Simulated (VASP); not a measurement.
# BN (F-43m) in VASP: notebook

BN is run at these levels: PBE, PBE0; tasks: single point.

All numbers are computed with VASP 6.6.1; they aren't measurements. Logs are shortened: lines on timing, memory, paths and dates and some standing lists are left out, and cuts for length are marked.

### Step 1. The cell of the first run

Symmetry: F-43m, No. 216, cubic system. The conventional cell has a = 3.624 Å, b = 3.624 Å, c = 3.624 Å, α = 90.00°, β = 90.00°, γ = 90.00°. B (site symmetry -43m) has 4 N at 1.57 Å within 2.1 Å. Within 2.1 Å of N (site symmetry -43m) lie 4 B at 1.57 Å.

### Step 2. Single point, PBE

File INCAR:

```
ALGO = Normal ; EDIFF = 1E-6
ENCUT = 600 ; GGA = PE
GGA_COMPAT = F ; ISIF = 2
ISMEAR = 0 ; LASPH = T
LCHARG = F ; LREAL = Auto
LWAVE = F ; NBANDS = 86
NELM = 120 ; PREC = Accurate
SIGMA = 0.01
```

File KPOINTS:

```
k-points
0
Gamma
  1 1 1
```

File POSCAR:

```
BN
1.0
   -3.6241103844      3.6241103844     -3.6241103844
    3.6241103844      3.6241103844      3.6241103844
    3.6241103844     -3.6241103844     -3.6241103844
B N
16 16
Direct
    0.0000000000      0.0000000000      0.0000000000
    0.0000000000      0.2500000000      0.7500000000
    0.0000000000      0.5000000000      0.5000000000
    0.0000000000      0.7500000000      0.2500000000
    0.2500000000      0.0000000000      0.7500000000
    0.2500000000      0.2500000000      0.5000000000
    0.2500000000      0.5000000000      0.2500000000
    0.2500000000      0.7500000000      0.0000000000
    0.5000000000      0.0000000000      0.5000000000
    0.5000000000      0.2500000000      0.2500000000
    0.5000000000      0.5000000000      0.0000000000
    0.5000000000      0.7500000000      0.7500000000
    0.7500000000      0.0000000000      0.2500000000
    0.7500000000      0.2500000000      0.0000000000
    0.7500000000      0.5000000000      0.7500000000
    0.7500000000      0.7500000000      0.5000000000
    0.0000000000      0.0000000000      0.2500000000
    0.0000000000      0.2500000000      0.0000000000
    0.0000000000      0.5000000000      0.7500000000
    0.0000000000      0.7500000000      0.5000000000
    0.2500000000      0.0000000000      0.0000000000
    0.2500000000      0.2500000000      0.7500000000
    0.2500000000      0.5000000000      0.5000000000
    0.2500000000      0.7500000000      0.2500000000
    0.5000000000      0.0000000000      0.7500000000
    0.5000000000      0.2500000000      0.5000000000
    0.5000000000      0.5000000000      0.2500000000
    0.5000000000      0.7500000000      0.0000000000
    0.7500000000      0.0000000000      0.5000000000
    0.7500000000      0.2500000000      0.2500000000
    0.7500000000      0.5000000000      0.0000000000
    0.7500000000      0.7500000000      0.7500000000
```

Potentials or basis: VASP PAW PBE potentials, release 64 (B, N).

The run is started by

```sh
> cat potpaw_PBE.64/B/POTCAR potpaw_PBE.64/N/POTCAR > POTCAR
> mpirun -np 1 vasp_gam > vasp.out
```

OUTCAR:

```text
EDIFF = 1E-6
   ENCUT = 600
   GGA = PE
   ISIF = 2
   ISMEAR = 0
   LASPH = T
   LREAL = Auto
   NELM = 120
   PREC = Accurate

 ion  position               nearest neighbor table
   1  0.000  0.000  0.000-  17 1.57  18 1.57  21 1.57  32 1.57
   2  0.000  0.250  0.750-  18 1.57  19 1.57  22 1.57  29 1.57
   3  0.000  0.500  0.500-  19 1.57  20 1.57  23 1.57  30 1.57
   4  0.000  0.750  0.250-  17 1.57  20 1.57  24 1.57  31 1.57
   5  0.250  0.000  0.750-  20 1.57  21 1.57  22 1.57  25 1.57
   6  0.250  0.250  0.500-  17 1.57  22 1.57  23 1.57  26 1.57
[... 24 lines left out ...]
  31  0.750  0.500  0.000-   4 1.57  11 1.57  14 1.57  15 1.57
  32  0.750  0.750  0.750-   1 1.57  12 1.57  15 1.57  16 1.57

  LATTYP: Found a body centered cubic cell.
 ALAT       =     7.2482207688

  Lattice vectors:

 A1 = (  -3.6241103844,   3.6241103844,  -3.6241103844)
 A2 = (   3.6241103844,   3.6241103844,   3.6241103844)
 A3 = (   3.6241103844,  -3.6241103844,  -3.6241103844)

Analysis of symmetry for initial positions (statically):
=====================================================================
 Subroutine PRICEL returns following result:

  LATTYP: Found a face centered cubic cell.
 ALAT       =     3.6241103844

  Lattice vectors:

 A1 = (   1.8120551922,   0.0000000000,   1.8120551922)
 A2 = (  -0.0000000000,  -1.8120551922,   1.8120551922)
 A3 = (   1.8120551922,  -1.8120551922,   0.0000000000)

  16 primitive cells build up your supercell.

 Routine SETGRP: Setting up the symmetry group for a
 body centered cubic supercell.

 Subroutine GETGRP returns: Found 24 space group operations
 (whereof 24 operations were pure point group operations)
 out of a pool of 48 trial point group operations.

The static configuration has the point symmetry T_d .

Analysis of symmetry for dynamics (positions and initial velocities):
=====================================================================
 Subroutine PRICEL returns following result:

  LATTYP: Found a face centered cubic cell.
 ALAT       =     3.6241103844

  Lattice vectors:

 A1 = (   1.8120551922,   0.0000000000,   1.8120551922)
 A2 = (  -0.0000000000,  -1.8120551922,   1.8120551922)
 A3 = (   1.8120551922,  -1.8120551922,   0.0000000000)

  16 primitive cells build up your supercell.

 Routine SETGRP: Setting up the symmetry group for a
 body centered cubic supercell.

 Subroutine GETGRP returns: Found 24 space group operations
 (whereof 24 operations were pure point group operations)
 out of a pool of 48 trial point group operations.

The dynamic configuration has the point symmetry T_d .

 Subroutine INISYM returns: Found 24 space group operations
 (whereof 24 operations are pure point group operations),
 and found    16 'primitive' translations

----------------------------------------------------------------------------------------

                                     Primitive cell

  volume of cell :      11.8999

  direct lattice vectors                    reciprocal lattice vectors
     1.812055192  0.000000000  1.812055192     0.275929785  0.275929785  0.275929785
    -0.000000000 -1.812055192  1.812055192    -0.275929785 -0.275929785  0.275929785
     1.812055192 -1.812055192  0.000000000     0.275929785 -0.275929785 -0.275929785

  length of vectors
     2.562633029  2.562633029  2.562633029     0.477924407  0.477924407  0.477924407

  position of ions in fractional coordinates (direct lattice)
     0.000000000  0.000000000  0.000000000
     0.750000000  0.750000000  0.750000000

  ion indices of the primitive-cell ions
   primitive index   ion index
                 1           1
                 2          17

----------------------------------------------------------------------------------------

 KPOINTS: k-points

Automatic generation of k-mesh.
 Grid dimensions read from file:
 generate k-points for:    1    1    1

 Generating k-lattice:

  Cartesian coordinates                     Fractional coordinates (reciprocal lattice)
     0.000000000  0.137964893 -0.137964893     1.000000000  0.000000000  0.000000000
     0.137964893  0.137964893  0.000000000     0.000000000  1.000000000  0.000000000
     0.137964893  0.000000000 -0.137964893     0.000000000  0.000000000  1.000000000

  Length of vectors
     0.195111822  0.195111822  0.195111822

  Shift w.r.t. Gamma in fractional coordinates (k-lattice)
     0.000000000  0.000000000  0.000000000

 Subroutine IBZKPT returns following result:
 ===========================================

 Found      1 irreducible k-points:

 Following reciprocal coordinates:
            Coordinates               Weight
  0.000000  0.000000  0.000000      1.000000
   k-points           NKPTS =      1   k-points in BZ     NKDIM =      1   number of bands    NBANDS=     86
   number of dos      NEDOS =    301   number of ions     NIONS =     32
   total plane-waves  NPLWV = 125000
   dimension x,y,z NGX =    50 NGY =   50 NGZ =   50
   dimension x,y,z NGXF=   100 NGYF=  100 NGZF=  100
   ions per type =              16  16
   NGX,Y,Z   is equivalent  to a cutoff of  13.24, 13.24, 13.24 a.u.
   NGXF,Y,Z  is equivalent  to a cutoff of  26.48, 26.48, 26.48 a.u.
 SYSTEM =  unknown system
   PREC   = accura    normal or accurate (medium, high low for compatibility)
   ISTART =      0    job   : 0-new  1-cont  2-samecut
   ICHARG =      2    charge: 1-file 2-atom 10-const
   ISPIN  =      1    spin polarized calculation?
   LNONCOLLINEAR =      F non collinear calculations
   LSORBIT =      F    spin-orbit coupling
   LASPH  =      T    aspherical Exc in radial PAW
   ENCUT  =  600.0 eV  44.10 Ry    6.64 a.u.  12.54 12.54 12.54*2*pi/ulx,y,z
   NELM   =    120;   NELMIN=  2; NELMDL= -5     # of ELM steps
   EDIFF  = 0.1E-05   stopping-criterion for ELM
   LREAL  =      T    real-space projection
   EDIFFG = 0.1E-04   stopping-criterion for IOM
   NSW    =      0    number of steps for IOM
   IBRION =     -1    ionic relax: 0-MD 1-quasi-New 2-CG
   NFREE  =      0    steps in history (QN), initial steepest desc. (CG)
   ISIF   =      2    stress and relaxation
   ISYM   =      2    0-nonsym 1-usesym 2-fastsym
   POTIM  = 0.5000    time-step for ionic-motion
   TEBEG  =    0.0;   TEEND  =   0.0 temperature during run
   PSTRESS=    0.0 pullay stress
   NELECT =     128.0000    total number of electrons
   NUPDOWN=      -1.0000    fix difference up-down
   EMIN   =  10.00;   EMAX   =-10.00  energy-range for DOS
   EFERMI =   0.00;   METHOD = LEGACY
   ISMEAR =     0;   SIGMA  =   0.01  broadening in eV -4-tet -1-fermi 0-gaus
   EFERMI_NEDOS =   21; number of points for ismear=-14 and -15
   IALGO  =     38    algorithm
   IMIX   =      4    mixing-type and parameters
     AMIX     =   0.40;   BMIX     =  1.00
     AMIX_MAG =   1.60;   BMIX_MAG =  1.00
  volume/ion in A,a.u.               =       5.95        40.15
  Fermi-wavevector in a.u.,A,eV,Ry     =   1.434135  2.710122 27.983695  2.056744
  Thomas-Fermi vector in A             =   2.553577
   LORBIT       =      0    0 simple, 1 ext, 2 COOP (PROOUT), +10 PAW based schemes
   GGA     = PE    functional components
   LHFCALC =     F    Hartree Fock is set to
   AEXX    =    0.0000 exact exchange contribution
   IVDW    =     0    specifies the selected vdW correction
   LEPSILON=     F    determine dielectric tensor
   LRPA    =     F    only Hartree local field effects (RPA)
 non-spin polarized calculation
 Gauss-broadening in eV      SIGMA  =   0.01
  energy-cutoff  :      600.00
  volume of cell :      190.40
 maximum number of plane-waves:      3182
 NGX is ok and might be reduce to    50

 number of electron     127.9999961 magnetization

 Free energy of the ion-electron system (eV)
  ---------------------------------------------------
  ext. energy  EPLUGINS =         0.00000000
  ---------------------------------------------------
  free energy    TOTEN  =      -276.01453128 eV

  energy without entropy =     -276.01453128  energy(sigma->0) =     -276.01453128

 E-fermi :   7.4512     XC(G=0): -12.7623

 val. band max:        7.3914914019   @ k =   0.0000   0.0000   0.0000
 cond. band min:      11.7909939023   @ k =   0.0000   0.0000   0.0000
 fundamental gap:      4.3995025004
 Fermi energy:         7.4512149182

 k-point     1 :       0.0000    0.0000    0.0000
  band No.  band energies     occupation
      1     -12.7871      2.00000
      2      -9.1454      2.00000
      3      -9.1454      2.00000
      4      -9.1454      2.00000
      5      -9.1454      2.00000
      6      -9.1454      2.00000
[... 68 lines left out ...]
     75      17.0210      0.00000
     76      17.0210      0.00000
 [bands above 76 left out]

------------------------ aborting loop because EDIFF is reached ----------------------------------------

  FORCE on cell =-STRESS in cart. coord.  units (eV):
  Direction    XX          YY          ZZ          XY          YZ          ZX
  --------------------------------------------------------------------------------------
  -------------------------------------------------------------------------------------
  Total        3.0981256      3.0981256      3.0981256      0.0000000     -0.0000000     -0.0000000
  in kB       26.0702602     26.0702602     26.0702602      0.0000000     -0.0000000     -0.0000000
  external PRESSURE =      26.0702602 kB  Pullay stress =       0.0000000 kB

 VOLUME and BASIS-vectors are now :
 -----------------------------------------------------------------------------
  energy-cutoff  :      600.00
  volume of cell :      190.40
      direct lattice vectors                 reciprocal lattice vectors
    -3.624110384  3.624110384 -3.624110384     0.000000000  0.137964893 -0.137964893
     3.624110384  3.624110384  3.624110384     0.137964893  0.137964893  0.000000000
     3.624110384 -3.624110384 -3.624110384     0.137964893  0.000000000 -0.137964893

 POSITION                                       TOTAL-FORCE (eV/Angst)
 -----------------------------------------------------------------------------------
      0.00000      0.00000      0.00000        -0.000000      0.000000      0.000000
      3.62411     -1.81206     -1.81206        -0.000000      0.000000      0.000000
      3.62411      0.00000      0.00000        -0.000000     -0.000000      0.000000
      3.62411      1.81206      1.81206         0.000000      0.000000     -0.000000
      1.81206     -1.81206     -3.62411        -0.000000     -0.000000      0.000000
      1.81206      0.00000     -1.81206        -0.000000      0.000000      0.000000
[... 24 lines left out ...]
     -0.90603      4.53014     -0.90603         0.000000      0.000000     -0.000000
      2.71808      2.71808     -2.71808         0.000000     -0.000000     -0.000000
 -----------------------------------------------------------------------------------
    total drift:                                0.000005      0.000005     -0.000005

  FREE ENERGIE OF THE ION-ELECTRON SYSTEM (eV)
  ---------------------------------------------------
  free  energy   TOTEN  =      -276.0145312755 eV

  energy  without entropy=     -276.0145312755  energy(sigma->0) =     -276.01453128
```

It took 42 s on 1 thread of Intel Xeon 8481C, shared host; peak memory 0.32 GiB.

Results:

| Quantity | Value |
| --- | --- |
| Free energy | -276.0145 eV |
| Pressure | 2.6 GPa |
| Band gap on the k mesh | 4.40 eV |

Levels at points of the mesh, in eV from the valence-band top:
```
           k point  band 61  band 62  band 63  band 64  band 65  band 66  band 67  band 68
(0.00, 0.00, 0.00)    -2.09     0.00     0.00     0.00     4.40     4.40     4.40     8.72
```

Caveat: the k points lie up to 1.23 Å⁻¹ apart; an odd mesh through Γ misses points on the zone boundary, where band edges can lie.

### Step 3. Single point, PBE0

POSCAR is that of step 2.

File INCAR.step1:

```
SYSTEM = BN
ALGO = Normal
EDIFF = 1E-5
ENCUT = 520
GGA = PE
GGA_COMPAT = .FALSE.
ISIF = 2
ISMEAR = 0
LASPH = .TRUE.
LCHARG = .FALSE.
LREAL = Auto
LWAVE = .TRUE.
NBANDS = 86
NELM = 120
PREC = Accurate
SIGMA = 0.01
```

File INCAR.step2:

```
SYSTEM = BN
AEXX = 0.25
ALGO = Normal
EDIFF = 1E-6
ENCUT = 520
GGA = PE
GGA_COMPAT = .FALSE.
ISIF = 2
ISMEAR = 0
ISTART = 1
LASPH = .TRUE.
LCHARG = .FALSE.
LHFCALC = .TRUE.
LREAL = Auto
LWAVE = .FALSE.
NBANDS = 86
NELM = 120
PREC = Accurate
PRECFOCK = Fast
SIGMA = 0.01
```

File KPOINTS:

```
k-points
0
G
  1 1 1
  0 0 0
```

Potentials or basis: VASP PAW PBE potentials, release 64 (B, N).

The run is started by

```sh
> cat potpaw_PBE.64/B/POTCAR potpaw_PBE.64/N/POTCAR > POTCAR
> cp INCAR.step1 INCAR
> mpirun -np 1 vasp_gam > vasp.out
> cp INCAR.step2 INCAR
> mpirun -np 1 vasp_gam > vasp.out
```

Wall time 2.4 min (1 thread of Intel Xeon 8481C, shared host); peak memory 0.34 GiB.

Results (log left out):

* Free energy: -340.2550 eV
* Pressure: -7.0 GPa
* Band gap on the k mesh: 6.77 eV

Levels at points of the mesh, in eV from the valence-band top:
| k point | band 62 | band 63 | band 64 | band 65 | band 66 | band 67 |
| --- | --- | --- | --- | --- | --- | --- |
| (0.00, 0.00, 0.00) | 0.00 | 0.00 | 0.00 | 6.77 | 6.77 | 6.77 |

Caveat: the k points lie up to 1.23 Å⁻¹ apart; the PAW data sets were made with another functional, which shifts forces and pressure a little; an odd mesh through Γ misses points on the zone boundary, where band edges can lie.
